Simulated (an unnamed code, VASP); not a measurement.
Ge2Te3O in VASP and in the unnamed code

```xyz
6
Lattice="6.3147 0.0000 0.0000 -3.1573 5.4687 0.0000 0.0000 0.0000 6.5248" Properties=species:S:1:pos:R:3 pbc="T T T"
Ge    0.0000    0.0000    5.0589
Ge    0.0000    0.0000    1.4658
Te    3.1573    0.0000    0.0000
Te   -1.5787    2.7343    0.0000
Te    1.5787    2.7343    0.0000
O     0.0000    0.0000    3.2624
```

Alike in both runs: task relaxation of cell and atoms; functional PBE; k mesh 6 × 6 × 6; occupations gaussian, width 0.1 eV; no spin polarisation.

|  | VASP | unnamed code |
| --- | --- | --- |
| version | VASP 6.6.1 | unnamed code |
| potentials or method | VASP PAW PBE potentials, release 64 (Ge_d, Te, O) | scalar-relativistic, plane waves, PAW |
| plane-wave cutoff (eV) | 600 | 420 |
| valence electrons in the cell | 52 | 82 |

The unnamed code gave:

```
gap on the k mesh at the Fermi level, each at its own relaxed structure (eV)  : none
relaxed volume (Å³/atom)                                                      : 36.78
relaxed length of the cell vector where the two differ most in proportion (Å) : 6.582
```

Problem. Estimate VASP's values.

Solution. gap on the k mesh at the Fermi level, each at its own relaxed structure (eV): none; relaxed volume (Å³/atom): 36.70; relaxed length of the cell vector where the two differ most in proportion (Å): 6.575.

A gap of «none» marks a metal or a gap that the smearing closes. VASP's potentials hold 52 valence electrons a cell and the unnamed code's 82, so a difference there can come from the potentials and not from the codes.

Spin-orbit coupling is off throughout.

Run times:

- unnamed code: 38 s of wall time on 1 thread of an AMD EPYC 9R45 (Zen 5), started by `dft run input.yaml --threads 1 --pin off --max-ram 2560MiB --backend cpu --events-out ev --progress --plain --runs-dir out`.

Each run was timed once on a shared host, so it is rough. The unnamed code's time covers its whole relaxation, of 5 steps. The unnamed code was a development build. These times show the scale of the cost.
